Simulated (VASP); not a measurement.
# KPd2Se2I (P3m1) in VASP: notebook

Runs on KPd2Se2I. Level: PBE. Tasks: single point.

All numbers are computed with VASP 6.6.1; they aren't measurements. Logs are shortened: lines on timing, memory, paths and dates and some standing lists are left out, and cuts for length are marked.

**1. The cell of the first run**

The structure is trigonal, space group P3m1 (No. 156). The conventional cell has a = 4.190 Å, b = 4.190 Å, c = 10.438 Å, α = 90.00°, β = 90.00°, γ = 120.00°. K (site symmetry 3m) has 3 I at 3.32 Å and 3 Se at 3.51 Å and 4 Pd at 3.88 to 4.56 Å and 6 K at 4.19 Å within 4.6 Å. Pd (site symmetry 3m) has 4 Se at 2.47 to 2.52 Å and 3 Pd at 2.86 Å within 3.3 Å. Pd (site symmetry 3m) has 6 Se at 2.61 to 3.15 Å and 3 Pd at 2.86 Å within 3.4 Å. Within 3.3 Å of Se (site symmetry 3m) lie 6 Pd at 2.47 to 3.15 Å. Se (site symmetry 3m) has 4 Pd at 2.52 to 2.61 Å within 3.3 Å. Within 4.4 Å of I (site symmetry 3m) lie 3 K at 3.32 Å and 3 Se at 3.56 Å and 6 I at 4.19 Å and 3 Pd at 4.34 Å.

The cell was generated, and may not be a known phase.

**2. Single point, PBE**

Input file INCAR:

```
SYSTEM = KPd2Se2I
PREC = Accurate ; ENCUT = 500
EDIFF = 1E-6 ; ISMEAR = 0
SIGMA = 0.1 ; LREAL = .FALSE.
LASPH = .TRUE. ; NELM = 120
ALGO = Normal ; ISIF = 2
LWAVE = .FALSE. ; LCHARG = .FALSE.
GGA = PE ; NBANDS = 33
GGA_COMPAT = .FALSE.
```

Input file KPOINTS:

```
Automatic mesh
0
G
  6 6 2
  0 0 0
```

Input file POSCAR:

```
KPd2Se2I
1.0
    4.1902160295      0.0000000000      0.0000000000
   -2.0951080148      3.6288335289      0.0000000000
    0.0000000000      0.0000000000     10.4383826191
K Pd Se I
1 2 2 1
Direct
    0.0000000000      0.0000000000      0.0356737408
    0.3333333333      0.6666666667      0.3262676246
    0.0000000000      0.0000000000      0.4725673223
    0.6666666667      0.3333333333      0.2799214055
    0.3333333333      0.6666666667      0.5675212829
    0.6666666667      0.3333333333      0.8180475939
```

Potentials or basis: VASP PAW PBE potentials, release 64 (K_sv, Pd, Se, I).

Started as:

```sh
cat potpaw_PBE.64/K_sv/POTCAR potpaw_PBE.64/Pd/POTCAR potpaw_PBE.64/Se/POTCAR potpaw_PBE.64/I/POTCAR > POTCAR
mpirun -np 1 vasp_std > vasp.out
```

OUTCAR:

```text
SYSTEM = KPd2Se2I
   PREC = Accurate
   ENCUT = 500
   EDIFF = 1E-6
   ISMEAR = 0
   LREAL = .FALSE.
   LASPH = .TRUE.
   NELM = 120
   ISIF = 2
   GGA = PE

 ion  position               nearest neighbor table
   1  0.000  0.000  0.036-   6 3.32   6 3.32   6 3.32
   2  0.333  0.667  0.326-   4 2.47   4 2.47   4 2.47   5 2.52   3 2.86   3 2.86   3 2.86
   3  0.000  0.000  0.473-   5 2.61   5 2.61   5 2.61   2 2.86   2 2.86   2 2.86
   4  0.667  0.333  0.280-   2 2.47   2 2.47   2 2.47
   5  0.333  0.667  0.568-   2 2.52   3 2.61   3 2.61   3 2.61
   6  0.667  0.333  0.818-   1 3.32   1 3.32   1 3.32

  LATTYP: Found a hexagonal cell.
 ALAT       =     4.1902160295
 C/A-ratio  =     2.4911323296

  Lattice vectors:

 A1 = (   4.1902160295,   0.0000000000,   0.0000000000)
 A2 = (  -2.0951080148,   3.6288335289,   0.0000000000)
 A3 = (   0.0000000000,   0.0000000000,  10.4383826191)

Analysis of symmetry for initial positions (statically):
=====================================================================
 Subroutine PRICEL returns:
 Original cell was already a primitive cell.

 Routine SETGRP: Setting up the symmetry group for a
 hexagonal supercell.

 Subroutine GETGRP returns: Found  6 space group operations
 (whereof  6 operations were pure point group operations)
 out of a pool of 24 trial point group operations.

The static configuration has the point symmetry C_3v.

Analysis of symmetry for dynamics (positions and initial velocities):
=====================================================================
 Subroutine PRICEL returns:
 Original cell was already a primitive cell.

 Routine SETGRP: Setting up the symmetry group for a
 hexagonal supercell.

 Subroutine GETGRP returns: Found  6 space group operations
 (whereof  6 operations were pure point group operations)
 out of a pool of 24 trial point group operations.

The dynamic configuration has the point symmetry C_3v.

 Subroutine INISYM returns: Found  6 space group operations
 (whereof  6 operations are pure point group operations),
 and found     1 'primitive' translations

----------------------------------------------------------------------------------------

                                     Primitive cell

  volume of cell :     158.7218

  direct lattice vectors                    reciprocal lattice vectors
[... 85 lines left out ...]
   LREAL  =      F    real-space projection
   EDIFFG = 0.1E-04   stopping-criterion for IOM
   NSW    =      0    number of steps for IOM
   IBRION =     -1    ionic relax: 0-MD 1-quasi-New 2-CG
   NFREE  =      0    steps in history (QN), initial steepest desc. (CG)
   ISIF   =      2    stress and relaxation
   ISYM   =      2    0-nonsym 1-usesym 2-fastsym
   POTIM  = 0.5000    time-step for ionic-motion
   TEBEG  =    0.0;   TEEND  =   0.0 temperature during run
   PSTRESS=    0.0 pullay stress
   NELECT =      48.0000    total number of electrons
   NUPDOWN=      -1.0000    fix difference up-down
   EMIN   =  10.00;   EMAX   =-10.00  energy-range for DOS
   EFERMI =   0.00;   METHOD = LEGACY
   ISMEAR =     0;   SIGMA  =   0.10  broadening in eV -4-tet -1-fermi 0-gaus
   EFERMI_NEDOS =   21; number of points for ismear=-14 and -15
   IALGO  =     38    algorithm
   IMIX   =      4    mixing-type and parameters
     AMIX     =   0.40;   BMIX     =  1.00
     AMIX_MAG =   1.60;   BMIX_MAG =  1.00
  volume/ion in A,a.u.               =      26.45       178.52
  Fermi-wavevector in a.u.,A,eV,Ry     =   1.098862  2.076547 16.428993  1.207497
  Thomas-Fermi vector in A             =   2.235246
   LORBIT       =      0    0 simple, 1 ext, 2 COOP (PROOUT), +10 PAW based schemes
   GGA     = PE    functional components
   LHFCALC =     F    Hartree Fock is set to
   AEXX    =    0.0000 exact exchange contribution
   IVDW    =     0    specifies the selected vdW correction
   LEPSILON=     F    determine dielectric tensor
   LRPA    =     F    only Hartree local field effects (RPA)
 non-spin polarized calculation
 Gauss-broadening in eV      SIGMA  =   0.10
  energy-cutoff  :      500.00
  volume of cell :      158.72
 maximum number of plane-waves:      4065
 NGX is ok and might be reduce to    32

 number of electron      47.9999996 magnetization

 Free energy of the ion-electron system (eV)
  ---------------------------------------------------
  ext. energy  EPLUGINS =         0.00000000
  ---------------------------------------------------
  free energy    TOTEN  =       -22.44765833 eV

  energy without entropy =      -22.42944691  energy(sigma->0) =      -22.43855262

 E-fermi :   3.7344     XC(G=0):  -9.2757

 val. band max:        3.7045011149   @ k =   0.3333   0.1667   0.5000
 cond. band min:       3.7896004108   @ k =   0.5000   0.0000   0.0000
 fundamental gap:      0.0850992959
 Fermi energy:         3.7343627909

 k-point     1 :       0.0000    0.0000    0.0000
  band No.  band energies     occupation
      1     -26.3134      2.00000
      2     -10.2958      2.00000
      3      -9.8826      2.00000
      4      -9.7820      2.00000
      5      -9.7820      2.00000
      6      -9.4566      2.00000
[... 493 lines left out ...]
     32      10.5095      0.00000
     33      10.8273      0.00000

------------------------ aborting loop because EDIFF is reached ----------------------------------------

  FORCE on cell =-STRESS in cart. coord.  units (eV):
  Direction    XX          YY          ZZ          XY          YZ          ZX
  --------------------------------------------------------------------------------------
  -------------------------------------------------------------------------------------
  Total        0.3764250      0.3764250      0.8158877     -0.0000000      0.0000000      0.0000000
  in kB        3.7997271      3.7997271      8.2357716     -0.0000000      0.0000000      0.0000000
  external PRESSURE =       5.2784086 kB  Pullay stress =       0.0000000 kB

 VOLUME and BASIS-vectors are now :
 -----------------------------------------------------------------------------
  energy-cutoff  :      500.00
  volume of cell :      158.72
      direct lattice vectors                 reciprocal lattice vectors
     4.190216030  0.000000000  0.000000000     0.238651180  0.137785323  0.000000000
    -2.095108015  3.628833529  0.000000000     0.000000000  0.275570646  0.000000000
     0.000000000  0.000000000 10.438382619     0.000000000  0.000000000  0.095800282

 POSITION                                       TOTAL-FORCE (eV/Angst)
 -----------------------------------------------------------------------------------
      0.00000      0.00000      0.37238         0.000000     -0.000000      0.076807
     -0.00000      2.41922      3.40571         0.000000      0.000000      0.100503
      0.00000      0.00000      4.93284         0.000000      0.000000     -0.111987
      2.09511      1.20961      2.92193         0.000000     -0.000000     -0.258232
     -0.00000      2.41922      5.92400        -0.000000     -0.000000      0.292671
      2.09511      1.20961      8.53909        -0.000000      0.000000     -0.099762
 -----------------------------------------------------------------------------------
    total drift:                               -0.000000     -0.000000     -0.001692

  FREE ENERGIE OF THE ION-ELECTRON SYSTEM (eV)
  ---------------------------------------------------
  free  energy   TOTEN  =       -22.4476583287 eV

  energy  without entropy=      -22.4294469079  energy(sigma->0) =      -22.43855262
```

stdout:

```text
POSCAR found type information on POSCAR K PdSeI
 POSCAR found :  4 types and       6 ions
 scaLAPACK will be used
 LDA part: xc-table for (Slater+PW92), standard interpolation
 POSCAR, INCAR and KPOINTS ok, starting setup
 FFT: planning ... GRIDC
 FFT: planning ... GRID_SOFT
 FFT: planning ... GRID
 WAVECAR not read
 entering main loop
```

Wall time 1.7 min (1 thread of Intel Xeon (Emerald Rapids), shared host); peak memory 0.31 GiB.

What came out:

- Free energy: -22.4477 eV
- Pressure: 0.5 GPa
- Largest force: 0.293 eV/Å
- Band gap on the k mesh: zero (bands 24 and 25 overlap by 0.95 eV)

Forces on the atoms (eV/Å):
```
K    0.000  0.000  0.077
Pd   0.000  0.000  0.101
Pd   0.000  0.000 -0.112
Se   0.000  0.000 -0.258
Se   0.000  0.000  0.293
I    0.000  0.000 -0.100
```

Stress tensor (GPa, compression positive):
```
0.38 0.00 0.00
0.00 0.38 0.00
0.00 0.00 0.82
```

Caveat: spin-orbit coupling is left out, which moves the levels of the heavy elements.

(Continued in part 2 of 2.)

The gap in the log of VASP goes by the Fermi energy; the results here count the filled bands.